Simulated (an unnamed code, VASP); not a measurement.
## One calculation of SnO, two programs

```
CELL_PARAMETERS angstrom
3.81370 0.00000 0.00000
0.00000 3.81370 0.00000
0.00000 0.00000 4.88691
ATOMIC_POSITIONS crystal
Sn 0.50000 0.00000 0.76463
Sn 0.00000 0.50000 0.23537
O 0.00000 0.00000 0.00000
O 0.50000 0.50000 0.00000
```

Alike in both runs: functional PBEsol; k mesh 5 × 5 × 5; occupations fermi-dirac, width 0.05 eV; non-collinear spin, spin-orbit coupling.

|  | VASP | unnamed code |
| --- | --- | --- |
| version | VASP 6.6.1 | unnamed code |
| potentials or method | VASP PAW PBE potentials, release 64 (Sn_d, O) | unnamed-code PAW |
| plane-wave cutoff (eV) | 520 | 420 |
| valence electrons in the cell | 40 | 40 |
| task | single point | band structure |

|  | VASP | unnamed code | unnamed code less VASP |
| --- | --- | --- | --- |
| pressure (GPa) | -0.3 | -0.5 | -0.26 |
| traceless stress, the component that is largest in VASP (GPa) | -0.04 | -0.05 | -0.011 |
| rms of the force components (eV/Å) | 0.064 | 0.029 | -0.0350 |

VASP's potentials were made for PBE, not for PBEsol. Atom by atom the forces differ by 0.035 eV/Å (rms over components). With one functional, cell and mesh, what is left measures potentials, basis and numerics.

Time and hardware:

|  | VASP | unnamed code |
| --- | --- | --- |
| wall time | not given | 62 s |
| run on | 1 core | 2 threads |
| processor | Intel Xeon 6975P-C (Granite Rapids) | Arm Neoverse V1 |
| launch command | `mpirun -np 1 vasp_ncl > vasp.out` | `dft run input.yaml --threads 2 --pin off --max-ram 5632MiB --backend cpu --events-out ev --progress --plain --runs-dir out` |

Each run was timed once on a shared host, so it is rough. A time includes anything else that the run computed. The unnamed code was a development build.
